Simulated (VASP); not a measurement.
# SiO2 (I-42d) in VASP: further runs

SiO2 is run at these levels: PBE; tasks: single point.

Program: VASP 6.6.1. These are calculated values, not measurements. Logs are shortened: lines on timing, memory, paths and dates and some standing lists are left out, and cuts for length are marked.

## Step 1: The cell of the first run

The structure is tetragonal, space group I-42d (No. 122). Conventional cell: a = 5.093 Å, b = 5.093 Å, c = 7.406 Å, α = 90.00°, β = 90.00°, γ = 90.00°. Si (site symmetry -4) has 4 O at 1.63 Å within 2.2 Å. Within 2.2 Å of O (site symmetry 2) lie 2 Si at 1.63 Å.

## Step 2: Single point, PBE (volume scaled by 1.03, then relaxed in part)

Contents of INCAR:

```
PREC = Accurate
ENCUT = 520
EDIFF = 1E-6
ISMEAR = 0
SIGMA = 0.02
LREAL = F
LASPH = T
NELM = 80
ALGO = Normal
ISIF = 2
LWAVE = F
LCHARG = F
GGA = PE
NBANDS = 25
```

Contents of KPOINTS:

```
Automatic mesh
0
Gamma
  6 6 6
```

Contents of POSCAR:

```
SiO2
1.0
   -2.5464582935      2.5464582935      3.7031375742
    2.5464582935     -2.5464582935      3.7031375742
    2.5464582935      2.5464582935     -3.7031375742
Si O
2 4
Direct
    0.0000000000      0.0000000000      0.0000000000
    0.7500000000      0.2500000000      0.5000000000
    0.9550129766      0.6250000000      0.8300129766
    0.3750000000      0.2050129766      0.3300129766
    0.7949870234      0.1250000000      0.1699870234
    0.8750000000      0.0449870234      0.6699870234
```

Potentials or basis: VASP PAW PBE potentials, release 64 (Si, O).

On the command line:

```sh
$ cat potpaw_PBE.64/Si/POTCAR potpaw_PBE.64/O/POTCAR > POTCAR
$ mpirun -np 1 vasp_std > vasp.out
```

OUTCAR:

```text
PREC = Accurate
   ENCUT = 520
   EDIFF = 1E-6
   ISMEAR = 0
   LREAL = F
   LASPH = T
   NELM = 80
   ISIF = 2
   GGA = PE

 ion  position               nearest neighbor table
   1  0.000  0.000  0.000-   3 1.63   4 1.63   5 1.63   6 1.63   2 3.15   2 3.15   2 3.15   2 3.15

   2  0.750  0.250  0.500-   3 1.63   4 1.63   5 1.63   6 1.63   1 3.15   1 3.15   1 3.15   1 3.15

   3  0.955  0.625  0.830-   1 1.63   2 1.63
   4  0.375  0.205  0.330-   1 1.63   2 1.63
   5  0.795  0.125  0.170-   1 1.63   2 1.63
   6  0.875  0.045  0.670-   1 1.63   2 1.63

  LATTYP: Found a body centered tetragonal cell.
 ALAT       =     5.0929165870
 C/A-ratio  =     1.4542306009

  Lattice vectors:

 A1 = (  -2.5464582935,   2.5464582935,   3.7031375742)
 A2 = (   2.5464582935,  -2.5464582935,   3.7031375742)
 A3 = (   2.5464582935,   2.5464582935,  -3.7031375742)

Analysis of symmetry for initial positions (statically):
=====================================================================
 Subroutine PRICEL returns:
 Original cell was already a primitive cell.

 Routine SETGRP: Setting up the symmetry group for a
 body centered tetragonal supercell.

 Subroutine GETGRP returns: Found  8 space group operations
 (whereof  4 operations were pure point group operations)
 out of a pool of 16 trial point group operations.

The static configuration has the point symmetry S_4 .
 The point group associated with its full space group is D_2d.

Analysis of symmetry for dynamics (positions and initial velocities):
=====================================================================
 Subroutine PRICEL returns:
 Original cell was already a primitive cell.

 Routine SETGRP: Setting up the symmetry group for a
 body centered tetragonal supercell.

 Subroutine GETGRP returns: Found  8 space group operations
 (whereof  4 operations were pure point group operations)
 out of a pool of 16 trial point group operations.

The dynamic configuration has the point symmetry S_4 .
 The point group associated with its full space group is D_2d.

 Subroutine INISYM returns: Found  8 space group operations
 (whereof  4 operations are pure point group operations),
 and found     1 'primitive' translations

----------------------------------------------------------------------------------------

                                     Primitive cell

  volume of cell :      96.0512

  direct lattice vectors                    reciprocal lattice vectors
    -2.546458294  2.546458294  3.703137574     0.000000000  0.196351144  0.135020639
     2.546458294 -2.546458294  3.703137574     0.196351144  0.000000000  0.135020639
     2.546458294  2.546458294 -3.703137574     0.196351144  0.196351144  0.000000000

  length of vectors
     5.165474574  5.165474574  5.165474574     0.238294659  0.238294659  0.277682451

  position of ions in fractional coordinates (direct lattice)
     0.000000000  0.000000000  0.000000000
     0.750000000  0.250000000  0.500000000
     0.955012977  0.625000000  0.830012977
     0.375000000  0.205012977  0.330012977
     0.794987023  0.125000000  0.169987023
     0.875000000  0.044987023  0.669987023

  ion indices of the primitive-cell ions
   primitive index   ion index
                 1           1
                 2           2
                 3           3
                 4           4
                 5           5
                 6           6

----------------------------------------------------------------------------------------

 KPOINTS: Automatic mesh

Automatic generation of k-mesh.
 Grid dimensions read from file:
 generate k-points for:    6    6    6

 Generating k-lattice:

  Cartesian coordinates                     Fractional coordinates (reciprocal lattice)
     0.000000000  0.032725191  0.022503440     0.166666667  0.000000000 -0.000000000
     0.032725191  0.000000000  0.022503440     0.000000000  0.166666667 -0.000000000
     0.032725191  0.032725191  0.000000000     0.000000000  0.000000000  0.166666667

  Length of vectors
     0.039715777  0.039715777  0.046280409

  Shift w.r.t. Gamma in fractional coordinates (k-lattice)
     0.000000000  0.000000000  0.000000000

 Subroutine IBZKPT returns following result:
 ===========================================

 Found     30 irreducible k-points:

 Following reciprocal coordinates:
            Coordinates               Weight
  0.000000  0.000000  0.000000      1.000000
  0.166667 -0.000000  0.000000      8.000000
  0.333333 -0.000000  0.000000      8.000000
  0.500000 -0.000000  0.000000      4.000000
  0.166667  0.166667  0.000000      8.000000
  0.333333  0.166667  0.000000     16.000000
[... 16 lines left out ...]
 -0.333333 -0.333333  0.166667      8.000000
 -0.166667 -0.333333  0.166667      8.000000
 [... further k-points ...]
   k-points           NKPTS =     30   k-points in BZ     NKDIM =     30   number of bands    NBANDS=     25
   number of dos      NEDOS =    301   number of ions     NIONS =      6
   total plane-waves  NPLWV =  64000
   dimension x,y,z NGX =    40 NGY =   40 NGZ =   40
   dimension x,y,z NGXF=    80 NGYF=   80 NGZF=   80
   ions per type =               2   4
   NGX,Y,Z   is equivalent  to a cutoff of  12.87, 12.87, 12.87 a.u.
   NGXF,Y,Z  is equivalent  to a cutoff of  25.75, 25.75, 25.75 a.u.
 SYSTEM =  unknown system
   PREC   = accura    normal or accurate (medium, high low for compatibility)
   ISTART =      0    job   : 0-new  1-cont  2-samecut
   ICHARG =      2    charge: 1-file 2-atom 10-const
   ISPIN  =      1    spin polarized calculation?
   LNONCOLLINEAR =      F non collinear calculations
   LSORBIT =      F    spin-orbit coupling
   LASPH  =      T    aspherical Exc in radial PAW
   ENCUT  =  520.0 eV  38.22 Ry    6.18 a.u.   9.60  9.60  9.60*2*pi/ulx,y,z
   NELM   =     80;   NELMIN=  2; NELMDL= -5     # of ELM steps
   EDIFF  = 0.1E-05   stopping-criterion for ELM
   LREAL  =      F    real-space projection
   EDIFFG = 0.1E-04   stopping-criterion for IOM
   NSW    =      0    number of steps for IOM
   IBRION =     -1    ionic relax: 0-MD 1-quasi-New 2-CG
   NFREE  =      0    steps in history (QN), initial steepest desc. (CG)
   ISIF   =      2    stress and relaxation
   ISYM   =      2    0-nonsym 1-usesym 2-fastsym
   POTIM  = 0.5000    time-step for ionic-motion
   TEBEG  =    0.0;   TEEND  =   0.0 temperature during run
   PSTRESS=    0.0 pullay stress
   NELECT =      32.0000    total number of electrons
   NUPDOWN=      -1.0000    fix difference up-down
   EMIN   =  10.00;   EMAX   =-10.00  energy-range for DOS
   EFERMI =   0.00;   METHOD = LEGACY
   ISMEAR =     0;   SIGMA  =   0.02  broadening in eV -4-tet -1-fermi 0-gaus
   EFERMI_NEDOS =   21; number of points for ismear=-14 and -15
   IALGO  =     38    algorithm
   IMIX   =      4    mixing-type and parameters
     AMIX     =   0.40;   BMIX     =  1.00
     AMIX_MAG =   1.60;   BMIX_MAG =  1.00
  volume/ion in A,a.u.               =      16.01       108.03
  Fermi-wavevector in a.u.,A,eV,Ry     =   1.134899  2.144648 17.524242  1.287995
  Thomas-Fermi vector in A             =   2.271603
   LORBIT       =      0    0 simple, 1 ext, 2 COOP (PROOUT), +10 PAW based schemes
   GGA     = PE    functional components
   LHFCALC =     F    Hartree Fock is set to
   AEXX    =    0.0000 exact exchange contribution
   IVDW    =     0    specifies the selected vdW correction
   LEPSILON=     F    determine dielectric tensor
   LRPA    =     F    only Hartree local field effects (RPA)
 non-spin polarized calculation
 Gauss-broadening in eV      SIGMA  =   0.02
  energy-cutoff  :      520.00
  volume of cell :       96.05
 maximum number of plane-waves:      2653
 NGX is ok and might be reduce to    40
   NGX = 19   NGY = 19   NGZ = 19

 number of electron      31.9999996 magnetization

 Free energy of the ion-electron system (eV)
  ---------------------------------------------------
  ext. energy  EPLUGINS =         0.00000000
  ---------------------------------------------------
  free energy    TOTEN  =       -47.49214457 eV

  energy without entropy =      -47.49214457  energy(sigma->0) =      -47.49214457

 E-fermi :  -0.6555     XC(G=0):  -7.8451

 val. band max:       -0.7652732208   @ k =   0.0000   0.0000   0.0000
 cond. band min:       4.8652715595   @ k =   0.0000   0.0000   0.0000
 fundamental gap:      5.6305447802
 Fermi energy:        -0.6555472290

 k-point     1 :       0.0000    0.0000    0.0000
  band No.  band energies     occupation
      1     -19.8924      2.00000
      2     -17.9130      2.00000
      3     -17.9130      2.00000
      4     -17.8699      2.00000
      5     -10.1693      2.00000
      6      -6.3333      2.00000
[... 17 lines left out ...]
     24      11.8586      0.00000
     25      12.5453      0.00000

 k-point     2 :       0.1667   -0.0000    0.0000
  band No.  band energies     occupation
      1     -19.8147      2.00000
      2     -18.0366      2.00000
      3     -17.9165      2.00000
      4     -17.8854      2.00000
      5      -9.9503      2.00000
      6      -6.4136      2.00000
[... 17 lines left out ...]
     24      11.9079      0.00000
     25      12.3366      0.00000

 k-point     3 :       0.3333   -0.0000    0.0000
  band No.  band energies     occupation
      1     -19.6182      2.00000
      2     -18.3423      2.00000
      3     -17.9229      2.00000
      4     -17.8945      2.00000
      5      -9.4488      2.00000
      6      -6.6926      2.00000
[... 552 lines left out ...]
 k-point    23 :      -0.3333   -0.3333    0.1667
  band No.  band energies     occupation
      1     -19.4239      2.00000
      2     -18.5842      2.00000
      3     -17.9342      2.00000
      4     -17.9217      2.00000
      5      -8.9382      2.00000
      6      -7.1401      2.00000
[... 17 lines left out ...]
     24      11.9690      0.00000
     25      12.5990      0.00000

 k-point    24 :      -0.1667   -0.3333    0.1667
  band No.  band energies     occupation
      1     -19.6189      2.00000
      2     -18.3211      2.00000
      3     -17.9262      2.00000
      4     -17.9168      2.00000
      5      -9.4169      2.00000
      6      -6.7037      2.00000
[... 17 lines left out ...]
     24      11.8400      0.00000
     25      12.4603      0.00000

 [... further k-points ...]

------------------------ aborting loop because EDIFF is reached ----------------------------------------

  FORCE on cell =-STRESS in cart. coord.  units (eV):
  Direction    XX          YY          ZZ          XY          YZ          ZX
  --------------------------------------------------------------------------------------
  -------------------------------------------------------------------------------------
  Total       -0.3620094     -0.3620094     -0.3785631      0.0000000     -0.0000000      0.0000000
  in kB       -6.0384771     -6.0384771     -6.3146001      0.0000000     -0.0000000      0.0000000
  external PRESSURE =      -6.1305181 kB  Pullay stress =       0.0000000 kB

 VOLUME and BASIS-vectors are now :
 -----------------------------------------------------------------------------
  energy-cutoff  :      520.00
  volume of cell :       96.05
      direct lattice vectors                 reciprocal lattice vectors
    -2.546458294  2.546458294  3.703137574     0.000000000  0.196351144  0.135020639
     2.546458294 -2.546458294  3.703137574     0.196351144  0.000000000  0.135020639
     2.546458294  2.546458294 -3.703137574     0.196351144  0.196351144  0.000000000

 POSITION                                       TOTAL-FORCE (eV/Angst)
 -----------------------------------------------------------------------------------
      0.00000      0.00000      0.00000        -0.000000      0.000000     -0.000000
      0.00000      2.54646      1.85157        -0.000000      0.000000      0.000000
      1.27323      2.95396      2.77735        -0.000000     -0.005046     -0.000000
      0.40750      1.27323      0.92578        -0.005046      0.000000     -0.000000
     -1.27323      2.13896      2.77735        -0.000000      0.005046      0.000000
     -0.40750      3.81969      0.92578         0.005046      0.000000      0.000000
 -----------------------------------------------------------------------------------
    total drift:                                0.000002      0.000002      0.000001

  FREE ENERGIE OF THE ION-ELECTRON SYSTEM (eV)
  ---------------------------------------------------
  free  energy   TOTEN  =       -47.4921445748 eV

  energy  without entropy=      -47.4921445748  energy(sigma->0) =      -47.49214457
```

It took 34 s on 1 thread of Intel Xeon 6975P-C (Granite Rapids), shared host; peak memory 0.24 GiB.

What came out:

```
Free energy            : -47.4921 eV
Pressure               : -0.6 GPa
Largest force          : 0.005 eV/Å
Band gap on the k mesh : 5.63 eV, direct
```

Forces on the atoms (eV/Å):
```
Si   0.000  0.000  0.000
Si   0.000  0.000  0.000
O    0.000 -0.005  0.000
O   -0.005  0.000  0.000
O    0.000  0.005  0.000
O    0.005  0.000  0.000
```

Levels at points of the mesh, in eV from the valence-band top:
| k point | band 12 | band 13 | band 14 | band 15 | band 16 | band 17 | band 18 | band 19 | band 20 | band 21 |
| --- | --- | --- | --- | --- | --- | --- | --- | --- | --- | --- |
| (0.00, 0.00, 0.00) | -1.69 | -1.65 | -0.52 | 0.00 | 0.00 | 5.63 | 8.68 | 9.80 | 9.86 | 9.86 |
| (0.50, 0.00, 0.00) | -1.68 | -1.57 | -0.83 | -0.61 | -0.10 | 7.78 | 8.65 | 9.37 | 9.97 | 10.44 |
| (0.50, 0.50, 0.00) | -2.12 | -1.06 | -1.06 | -0.41 | -0.41 | 8.72 | 8.72 | 10.00 | 10.00 | 10.89 |
| (0.50, 0.50, 0.50) | -2.13 | -1.42 | -1.42 | -0.41 | -0.41 | 8.60 | 8.60 | 10.35 | 10.35 | 11.03 |

 A k mesh can miss the band edges.

[end of part 1 of 3]
